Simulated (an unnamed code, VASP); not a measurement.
## Two plane-wave programs on CsCl

```
CELL_PARAMETERS angstrom
0.00000 3.50655 3.50655
3.50655 0.00000 3.50655
3.50655 3.50655 0.00000
ATOMIC_POSITIONS crystal
Cs 0.07130 0.07130 0.92870
Cl 0.50000 0.50000 0.50000
```

Alike in both runs: task single point; functional PBE; dispersion D3(BJ); k mesh 4 × 4 × 4; occupations gaussian, width 0.1 eV; no spin polarisation.

|  | VASP | unnamed code |
| --- | --- | --- |
| version | VASP 6.6.1 | unnamed code |
| potentials or method | VASP PAW PBE potentials, release 64 (Cs_sv, Cl), cutoff 500 eV | scalar-relativistic, plane waves, PAW |
| valence electrons in the cell | 16 | 16 |

The unnamed code gave:

| Property | Result |
| --- | --- |
| gap on the k mesh at the Fermi level (eV) | 4.78 |
| least direct gap on the mesh (eV) | 4.92 |
| pressure (GPa) | 0.9 |
| traceless stress, the component that is largest in VASP (GPa) | 2.64 |
| rms of the force components (eV/Å) | 0.478 |

Question: Estimate VASP's values.

Answer: gap on the k mesh at the Fermi level (eV): 4.78; least direct gap on the mesh (eV): 4.91; pressure (GPa): 0.9; traceless stress, the component that is largest in VASP (GPa): 2.70; rms of the force components (eV/Å): 0.489.

Atom by atom the forces differ by 0.011 eV/Å (rms over components).

Neither program's run includes spin-orbit coupling.

How long it took:

- unnamed code: 4.2 s of wall time on 1 thread (processor not recorded), started by `dft run input.yaml --threads 1 --pin off --max-ram 1331MiB --backend cpu --events-out ev --progress --plain --runs-dir out`.

Each time is that of a single run on a shared host, so it is rough. A time includes anything else that the run computed. The unnamed code was a development build.
